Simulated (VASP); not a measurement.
# TePtS in VASP: further runs

Aim: see how the results for TePtS move with the level of theory and the settings. Levels: PBE, LDA, r2SCAN. Tasks: single point.

Program: VASP 6.6.1. These are calculated values, not measurements. Logs are shortened: lines on timing, memory, paths and dates and some standing lists are left out, and cuts for length are marked.

## 1. The cell of the first run

The cell holds a slab with vacuum, 3 atoms: a = 3.773 Å, b = 3.773 Å, c = 30.106 Å, α = 90.00°, β = 90.00°, γ = 120.00°.

## 2. Single point, PBE

INCAR reads:

```
  PREC = Accurate
  ENCUT = 520
  EDIFF = 1E-6
  ISMEAR = -1
  SIGMA = 0.02
  LREAL = False
  LASPH = True
  NELM = 60
  ALGO = Normal
  ISIF = 2
  LWAVE = False
  LCHARG = False
  LDIPOL = True
  IDIPOL = 3
  DIPOL = 0.5 0.5 0.299
  GGA = PE
  NBANDS = 18
```

KPOINTS reads:

```
regular mesh
0
Gamma
  12 12 1
```

POSCAR reads:

```
TePtS
1.0
    3.7733890957      0.0000000000      0.0000000000
   -1.8866945479      3.2678508152      0.0000000000
    0.0000000000      0.0000000000     30.1057745008
Pt S Te
1 1 1
Direct
    0.0000000000      0.0000000000      0.3015163018
    0.3333333333      0.6666666667      0.3415035443
    0.6666666667      0.3333333333      0.2538180678
```

Potentials or basis: VASP PAW PBE potentials, release 64 (Pt, S, Te).

Command:

```bash
cat potpaw_PBE.64/Pt/POTCAR potpaw_PBE.64/S/POTCAR potpaw_PBE.64/Te/POTCAR > POTCAR
mpirun -np 1 vasp_std > vasp.out
```

OUTCAR:

```text
PREC = Accurate
   ENCUT = 520
   EDIFF = 1E-6
   ISMEAR = -1
   LREAL = False
   LASPH = True
   NELM = 60
   ISIF = 2
   GGA = PE

 ion  position               nearest neighbor table
   1  0.000  0.000  0.302-   2 2.49   2 2.49   2 2.49   3 2.61   3 2.61   3 2.61
   2  0.333  0.667  0.342-   1 2.49   1 2.49   1 2.49
   3  0.667  0.333  0.254-   1 2.61   1 2.61   1 2.61

  LATTYP: Found a hexagonal cell.
 ALAT       =     3.7733890957
 C/A-ratio  =     7.9784442413

  Lattice vectors:

 A1 = (   3.7733890957,   0.0000000000,   0.0000000000)
 A2 = (  -1.8866945479,   3.2678508152,   0.0000000000)
 A3 = (   0.0000000000,   0.0000000000,  30.1057745008)

Analysis of symmetry for initial positions (statically):
=====================================================================
 Subroutine PRICEL returns:
 Original cell was already a primitive cell.

 Routine SETGRP: Setting up the symmetry group for a
 hexagonal supercell.

 Subroutine GETGRP returns: Found  6 space group operations
 (whereof  6 operations were pure point group operations)
 out of a pool of 24 trial point group operations.

The static configuration has the point symmetry C_3v.

Analysis of symmetry for dynamics (positions and initial velocities):
=====================================================================
 Subroutine PRICEL returns:
 Original cell was already a primitive cell.

 Routine SETGRP: Setting up the symmetry group for a
 hexagonal supercell.

 Subroutine GETGRP returns: Found  6 space group operations
 (whereof  6 operations were pure point group operations)
 out of a pool of 24 trial point group operations.

The dynamic configuration has the point symmetry C_3v.

 Subroutine INISYM returns: Found  6 space group operations
 (whereof  6 operations are pure point group operations),
 and found     1 'primitive' translations

----------------------------------------------------------------------------------------

                                     Primitive cell

  volume of cell :     371.2305

  direct lattice vectors                    reciprocal lattice vectors
     3.773389096  0.000000000  0.000000000     0.265013751  0.153005761  0.000000000
    -1.886694548  3.267850815  0.000000000     0.000000000  0.306011522  0.000000000
     0.000000000  0.000000000 30.105774501     0.000000000  0.000000000  0.033216219

  length of vectors
[... 80 lines left out ...]
   EDIFFG = 0.1E-04   stopping-criterion for IOM
   NSW    =      0    number of steps for IOM
   IBRION =     -1    ionic relax: 0-MD 1-quasi-New 2-CG
   NFREE  =      0    steps in history (QN), initial steepest desc. (CG)
   ISIF   =      2    stress and relaxation
   ISYM   =      2    0-nonsym 1-usesym 2-fastsym
   POTIM  = 0.5000    time-step for ionic-motion
   TEBEG  =    0.0;   TEEND  =   0.0 temperature during run
   PSTRESS=    0.0 pullay stress
   NELECT =      22.0000    total number of electrons
   NUPDOWN=      -1.0000    fix difference up-down
   EMIN   =  10.00;   EMAX   =-10.00  energy-range for DOS
   EFERMI =   0.00;   METHOD = LEGACY
   ISMEAR =    -1;   SIGMA  =   0.02  broadening in eV -4-tet -1-fermi 0-gaus
   EFERMI_NEDOS =   21; number of points for ismear=-14 and -15
   IALGO  =     38    algorithm
   IMIX   =      4    mixing-type and parameters
     AMIX     =   0.40;   BMIX     =  1.00
     AMIX_MAG =   1.60;   BMIX_MAG =  1.00
  volume/ion in A,a.u.               =     123.74       835.06
  Fermi-wavevector in a.u.,A,eV,Ry     =   0.638265  1.206146  5.542775  0.407383
  Thomas-Fermi vector in A             =   1.703548
   LORBIT       =      0    0 simple, 1 ext, 2 COOP (PROOUT), +10 PAW based schemes
   GGA     = PE    functional components
   LHFCALC =     F    Hartree Fock is set to
   AEXX    =    0.0000 exact exchange contribution
   IVDW    =     0    specifies the selected vdW correction
   LEPSILON=     F    determine dielectric tensor
   LRPA    =     F    only Hartree local field effects (RPA)
 non-spin polarized calculation
  energy-cutoff  :      520.00
  volume of cell :      371.23
 maximum number of plane-waves:     10031
 NGX is ok and might be reduce to    28
   NGX = 13   NGY = 13   NGZ =111

 number of electron      21.9999997 magnetization

 dipolmoment           0.000000      0.000000      0.101613 electrons x Angstroem

 Free energy of the ion-electron system (eV)
  ---------------------------------------------------
  ext. energy  EPLUGINS =         0.00000000
  ---------------------------------------------------
  free energy    TOTEN  =       -14.19217604 eV

  energy without entropy =      -14.19217604  energy(sigma->0) =      -14.19217604

 E-fermi :  -2.8529     XC(G=0):  -2.2828

 val. band max:       -3.3645972187   @ k =   0.1667   0.0833   0.0000
 cond. band min:      -2.4091625088   @ k =   0.3333   0.3333   0.0000
 fundamental gap:      0.9554347099
 Fermi energy:        -2.8528720121

 k-point     1 :       0.0000    0.0000    0.0000
  band No.  band energies     occupation
      1     -16.7659      2.00000
      2     -14.7160      2.00000
      3      -8.5371      2.00000
      4      -8.5371      2.00000
      5      -8.4558      2.00000
      6      -6.4265      2.00000
[... 376 lines left out ...]
      5      -8.0810      2.00000
      6      -6.9365      2.00000
[... 10 lines left out ...]
     17       4.7833      0.00000
     18       5.5058      0.00000

------------------------ aborting loop because EDIFF is reached ----------------------------------------

 vacuum level on the upper side and lower side of the slab       (xc-potential included)         0.725        -0.738

  FORCE on cell =-STRESS in cart. coord.  units (eV):
  Direction    XX          YY          ZZ          XY          YZ          ZX
  --------------------------------------------------------------------------------------
  -------------------------------------------------------------------------------------
  Total        0.8774711      0.8774711      0.3126998     -0.0000000      0.0000000     -0.0000000
  in kB        3.7870391      3.7870391      1.3495672     -0.0000000      0.0000000     -0.0000000
  external PRESSURE =       2.9745485 kB  Pullay stress =       0.0000000 kB

 VOLUME and BASIS-vectors are now :
 -----------------------------------------------------------------------------
  energy-cutoff  :      520.00
  volume of cell :      371.23
      direct lattice vectors                 reciprocal lattice vectors
     3.773389096  0.000000000  0.000000000     0.265013751  0.153005761  0.000000000
    -1.886694548  3.267850815  0.000000000     0.000000000  0.306011522  0.000000000
     0.000000000  0.000000000 30.105774501     0.000000000  0.000000000  0.033216219

 POSITION                                       TOTAL-FORCE (eV/Angst)
 -----------------------------------------------------------------------------------
      0.00000      0.00000      9.07738         0.000000     -0.000000      0.210089
     -0.00000      2.17857     10.28123        -0.000000      0.000000      0.011557
      1.88669      1.08928      7.64139         0.000000      0.000000     -0.221646
 -----------------------------------------------------------------------------------
    total drift:                               -0.000000      0.000000     -0.000196

  FREE ENERGIE OF THE ION-ELECTRON SYSTEM (eV)
  ---------------------------------------------------
  free  energy   TOTEN  =       -14.1921760423 eV

  energy  without entropy=      -14.1921760423  energy(sigma->0) =      -14.19217604

 vacuum level on the upper side and lower side of the slab         2.928         1.439
```

OSZICAR:

```text
N       E                     dE             d eps       ncg     rms          rms(c)
DAV:   1     0.166861280720E+03    0.16686E+03   -0.65798E+03   684   0.844E+02
DAV:   2     0.545166508230E+01   -0.16141E+03   -0.15078E+03  1078   0.148E+02
DAV:   3    -0.148041481425E+02   -0.20256E+02   -0.19927E+02   872   0.644E+01
[... 15 lines left out ...]
DAV:  19    -0.141921712967E+02   -0.35070E-05   -0.14046E-07   678   0.130E-03    0.434E-04
DAV:  20    -0.141921734655E+02   -0.21688E-05   -0.64630E-08   650   0.787E-04    0.213E-04
DAV:  21    -0.141921746493E+02   -0.11839E-05   -0.33773E-08   666   0.530E-04    0.120E-04
DAV:  22    -0.141921756772E+02   -0.10279E-05   -0.21367E-08   652   0.359E-04    0.924E-05
DAV:  23    -0.141921760423E+02   -0.36503E-06   -0.61686E-09   680   0.218E-04
   1 F= -.14192176E+02 E0= -.14192176E+02  d E =-.449279E-11
```

stdout:

```text
POSCAR found type information on POSCAR PtS Te
 POSCAR found :  3 types and       3 ions
 scaLAPACK will be used
 LDA part: xc-table for (Slater+PW92), standard interpolation
 POSCAR, INCAR and KPOINTS ok, starting setup
 FFT: planning ... GRIDC
 FFT: planning ... GRID_SOFT
 FFT: planning ... GRID
 WAVECAR not read
 entering main loop
```

It took 3.6 min on 1 thread of Intel Xeon 6975P-C, shared host; peak memory 0.53 GiB.

What came out:

```yaml
Free_energy: -14.1922 eV
Largest_force: 0.222 eV/Å
Band_gap_on_the_k_mesh: 0.96 eV, indirect (least direct gap 1.38 eV)
```

Forces on the atoms (eV/Å):
```
Pt   0.000  0.000  0.210
S    0.000  0.000  0.012
Te   0.000  0.000 -0.222
```

Levels at points of the mesh, in eV from the valence-band top:
```
           k point  band 9  band 10  band 11  band 12  band 13  band 14
(0.00, 0.00, 0.00)   -0.46    -0.01    -0.01     2.96     2.96     3.96
(0.50, 0.00, 0.00)   -2.19    -1.86    -1.36     2.18     2.54     4.04
```

Caveat: spin-orbit coupling is left out, which moves the levels of the heavy elements.

## 3. Single point, LDA

INCAR reads:

```
SYSTEM = TePtS
  PREC = Accurate
  ENCUT = 520
  EDIFF = 1E-7
  ISMEAR = 0
  SIGMA = 0.01
  LREAL = .False.
  LASPH = .True.
  NELM = 100
  ALGO = Normal
  ISIF = 2
  LWAVE = .False.
  LCHARG = .True.
  LDIPOL = .True.
  IDIPOL = 3
  DIPOL = 0.5 0.5 0.299
  LELF = .True.
  LVHAR = .True.
  LVACPOTAV = .True.
  NBANDS = 18
```

KPOINTS reads:

```
Automatic mesh
0
Gamma
  12 12 1
  0 0 0
```

POSCAR is that of step 2.

Potentials or basis: VASP PAW LDA potentials, release 64 (Pt, S, Te).

Command:

```bash
cat potpaw_LDA.64/Pt/POTCAR potpaw_LDA.64/S/POTCAR potpaw_LDA.64/Te/POTCAR > POTCAR
mpirun -np 1 vasp_std > vasp.out
```

Run time: 3.6 min. Hardware: 1 thread of Intel Xeon 6975P-C, shared host; peak memory 0.43 GiB.

The run converged. Its results:

```yaml
Free_energy: -16.6654 eV
Largest_force: 0.570 eV/Å
Band_gap_on_the_k_mesh: 0.91 eV, indirect (least direct gap 1.32 eV)
```

Forces in eV/Å, atoms in the order of the input:
```
Pt   0.000  0.000  0.104
S    0.000  0.000 -0.570
Te   0.000  0.000  0.466
```

Levels at points of the mesh, in eV from the valence-band top:
| k point | band 8 | band 9 | band 10 | band 11 | band 12 | band 13 | band 14 | band 15 |
| --- | --- | --- | --- | --- | --- | --- | --- | --- |
| (0.00, 0.00, 0.00) | -1.67 | -0.48 | -0.02 | -0.02 | 2.93 | 2.93 | 3.99 | 5.07 |
| (0.50, 0.00, 0.00) | -2.55 | -2.20 | -1.87 | -1.36 | 2.14 | 2.52 | 3.95 | 5.58 |

Caveat: spin-orbit coupling is left out, which moves the levels of the heavy elements.

## 4. Single point, PBE

This run uses another cell than the first one, of 126.22 Å³/atom, 1.020 times its volume.

INCAR reads:

```
PREC = Accurate ; ENCUT = 520
EDIFF = 1E-6 ; ISMEAR = -1
SIGMA = 0.02 ; LREAL = False
LASPH = True ; NELM = 80
ALGO = Normal ; ISIF = 2
LWAVE = False ; LCHARG = False
LDIPOL = True ; IDIPOL = 3
DIPOL = 0.5 0.5 0.299 ; GGA = PE
NBANDS = 18
```

KPOINTS reads:

```
Automatic mesh
0
Gamma
  12 12 1
```

POSCAR reads:

```
TePtS
1.0
    3.8110006175      0.0000000000      0.0000000000
   -1.9055003088      3.3004233486      0.0000000000
    0.0000000000      0.0000000000     30.1057745008
Pt S Te
1 1 1
Direct
    0.0000000000      0.0000000000      0.3016933194
    0.3333333333      0.6666666667      0.3411207091
    0.6666666667      0.3333333333      0.2540238854
```

Potentials or basis: VASP PAW PBE potentials, release 64 (Pt, S, Te).

Command:

```bash
cat potpaw_PBE.64/Pt/POTCAR potpaw_PBE.64/S/POTCAR potpaw_PBE.64/Te/POTCAR > POTCAR
mpirun -np 1 vasp_std > vasp.out
```

It took 3.3 min on 1 thread of Intel Xeon 6975P-C, shared host; peak memory 0.52 GiB.

The run converged. Its results:

| Quantity | Value |
| --- | --- |
| Free energy | -14.1999 eV |
| Largest force | 0.032 eV/Å |
| Band gap on the k mesh | 0.92 eV, indirect (least direct gap 1.31 eV) |

Forces in eV/Å, atoms in the order of the input:
```
Pt   0.000  0.000 -0.005
S    0.000  0.000 -0.027
Te   0.000  0.000  0.032
```

Levels at points of the mesh, in eV from the valence-band top:
| k point | band 9 | band 10 | band 11 | band 12 | band 13 | band 14 |
| --- | --- | --- | --- | --- | --- | --- |
| (0.00, 0.00, 0.00) | -0.44 | -0.08 | -0.08 | 2.83 | 2.83 | 3.92 |
| (0.50, 0.00, 0.00) | -2.19 | -1.91 | -1.32 | 2.08 | 2.46 | 3.98 |

Caveat: spin-orbit coupling is left out, which moves the levels of the heavy elements.

## 5. Single point, r2SCAN

POSCAR reads:

```
TePtS
1.0
    3.7733890957      0.0000000000      0.0000000000
   -1.8866945479      3.2678508152      0.0000000000
    0.0000000000      0.0000000000     30.1057745008
Pt S Te
1 1 1
Direct
    0.0000000000      0.0000000000      0.3015163018
    0.3333333333      0.6666666667      0.3415035443
    0.6666666667      0.3333333333      0.2538180678
```

INCAR.step1 reads:

```
SYSTEM = TePtS
PREC = Accurate
ENCUT = 520
ISMEAR = -1
SIGMA = 0.02
LREAL = .FALSE.
LASPH = .TRUE.
NELM = 60
LDIPOL = .TRUE.
IDIPOL = 3
DIPOL = 0.5 0.5 0.299
NBANDS = 18
GGA = PE
ALGO = Normal
EDIFF = 1E-4
LWAVE = .TRUE.
LCHARG = .FALSE.
```

INCAR.step2 reads:

```
SYSTEM = TePtS
PREC = Accurate
ENCUT = 520
EDIFF = 1E-6
ISMEAR = -1
SIGMA = 0.02
LREAL = .FALSE.
LASPH = .TRUE.
NELM = 60
ALGO = Normal
ISIF = 2
LWAVE = .FALSE.
LCHARG = .FALSE.
LDIPOL = .TRUE.
IDIPOL = 3
DIPOL = 0.5 0.5 0.299
METAGGA = R2SCAN
LMIXTAU = .TRUE.
NBANDS = 18
ISTART = 1
```

KPOINTS reads:

```
Automatic mesh
0
G
  12 12 1
  0 0 0
```

Command:

```bash
cat potpaw_PBE.64/Pt/POTCAR potpaw_PBE.64/S/POTCAR potpaw_PBE.64/Te/POTCAR > POTCAR
cp INCAR.step1 INCAR
mpirun -np 1 vasp_std > vasp.out
cp INCAR.step2 INCAR
mpirun -np 1 vasp_std > vasp.out
```

Run time: 18 min. Hardware: 1 thread of Intel Xeon 6975P-C, shared host; peak memory 0.56 GiB.

The run converged. Its results:

- Free energy: -85.8993 eV
- Largest force: 0.022 eV/Å
- Band gap on the k mesh: 1.10 eV, indirect (least direct gap 1.57 eV)

Forces on the atoms (eV/Å):
```
Pt   0.000  0.000  0.009
S    0.000  0.000 -0.022
Te   0.000  0.000  0.013
```

Levels at points of the mesh, in eV from the valence-band top:
```
           k point  band 9  band 10  band 11  band 12  band 13  band 14
(0.00, 0.00, 0.00)   -0.44    -0.02    -0.02     3.14     3.14     4.54
(0.50, 0.00, 0.00)   -2.31    -1.94    -1.39     2.36     2.71     4.39
```

Caveat: the PAW data sets were made with another functional, which shifts forces and pressure a little; spin-orbit coupling is left out, which moves the levels of the heavy elements.

## 6. Single point, r2SCAN

POSCAR is that of step 5.

INCAR.step1 reads:

```
PREC     = Accurate       # precision mode
ENCUT    = 520            # plane-wave cutoff, eV
ISMEAR   = 0              # smearing method
SIGMA    = 0.01           # smearing width, eV
LREAL    = False          # projectors in reciprocal space
LASPH    = True           # aspherical terms in the spheres
NELM     = 100            # most SCF steps
LDIPOL   = True         
IDIPOL   = 3            
DIPOL    = 0.5 0.5 0.299
NBANDS   = 18             # bands
GGA      = PE             # functional
ALGO     = Normal         # electronic algorithm
EDIFF    = 1E-4           # SCF threshold, eV
LWAVE    = True           # write WAVECAR
LCHARG   = False          # write CHGCAR
```

INCAR.step2 reads:

```
PREC     = Accurate       # precision mode
ENCUT    = 520            # plane-wave cutoff, eV
EDIFF    = 1E-6           # SCF threshold, eV
ISMEAR   = 0              # smearing method
SIGMA    = 0.01           # smearing width, eV
LREAL    = False          # projectors in reciprocal space
LASPH    = True           # aspherical terms in the spheres
NELM     = 100            # most SCF steps
ALGO     = Normal         # electronic algorithm
ISIF     = 2              # what is computed and relaxed
LWAVE    = False          # write WAVECAR
LCHARG   = True           # write CHGCAR
LDIPOL   = True         
IDIPOL   = 3            
DIPOL    = 0.5 0.5 0.299
METAGGA  = R2SCAN         # meta-GGA
LMIXTAU  = True         
LELF     = True           # ELF
LVHAR    = True         
LVACPOTAV= True         
NBANDS   = 18             # bands
ISTART   = 1
```

KPOINTS reads:

```
regular mesh
0
Gamma
  12 12 1
```

Potentials or basis: VASP PAW PBE potentials, release 64 (Pt, S, Te).

Command:

```bash
cat potpaw_PBE.64/Pt/POTCAR potpaw_PBE.64/S/POTCAR potpaw_PBE.64/Te/POTCAR > POTCAR
cp INCAR.step1 INCAR
mpirun -np 1 vasp_std > vasp.out
cp INCAR.step2 INCAR
mpirun -np 1 vasp_std > vasp.out
```

It took 18 min on 1 thread of Intel Xeon 6975P-C, shared host; peak memory 0.57 GiB.

Results (log left out):

| Item | Value |
| --- | --- |
| Free energy | -85.8993 eV |
| Largest force | 0.022 eV/Å |
| Band gap on the k mesh | 1.10 eV, indirect (least direct gap 1.57 eV) |

Forces on the atoms (eV/Å):
```
Pt   0.000  0.000  0.009
S    0.000  0.000 -0.022
Te   0.000  0.000  0.013
```

Levels at points of the mesh, in eV from the valence-band top:
```tsv
k point	band 8	band 9	band 10	band 11	band 12	band 13	band 14	band 15
(0.00, 0.00, 0.00)	-1.75	-0.44	-0.02	-0.02	3.14	3.14	4.54	5.24
(0.50, 0.00, 0.00)	-2.66	-2.31	-1.94	-1.39	2.36	2.71	4.39	6.25
```

Caveat: the PAW data sets were made with another functional, which shifts forces and pressure a little; spin-orbit coupling is left out, which moves the levels of the heavy elements.

## 7. Overview

```tsv
level	potentials or basis	cell	smearing	gap on the mesh (eV)	largest force (eV/Å)
PBE	VASP PAW PBE potentials, release 64 (Pt, S, Te)	a = 3.773, b = 3.773, c = 30.106 Å, angles 90.0, 90.0, 120.0°, 3 atoms	fermi-dirac 0.02 eV	0.96	0.22
LDA	VASP PAW LDA potentials, release 64 (Pt, S, Te)	a = 3.773, b = 3.773, c = 30.106 Å, angles 90.0, 90.0, 120.0°, 3 atoms	gaussian 0.01 eV	0.91	0.57
PBE	VASP PAW PBE potentials, release 64 (Pt, S, Te)	a = 3.811, b = 3.811, c = 30.106 Å, angles 90.0, 90.0, 120.0°, 3 atoms	fermi-dirac 0.02 eV	0.92	0.03
r2SCAN	VASP PAW PBE potentials, release 64 (Pt, S, Te)	a = 3.773, b = 3.773, c = 30.106 Å, angles 90.0, 90.0, 120.0°, 3 atoms	fermi-dirac 0.02 eV	1.10	0.02
r2SCAN	VASP PAW PBE potentials, release 64 (Pt, S, Te)	a = 3.773, b = 3.773, c = 30.106 Å, angles 90.0, 90.0, 120.0°, 3 atoms	gaussian 0.01 eV	1.10	0.02
```

Alike in all rows: task single point; no spin polarisation; k mesh 12 × 12 × 1; cutoff (eV) 520.

Caveats: spin-orbit coupling is left out, which moves the levels of the heavy elements; the PAW data sets were made with another functional, which shifts forces and pressure a little (some runs).

Absolute energies hang on the potentials; compare differences alone.
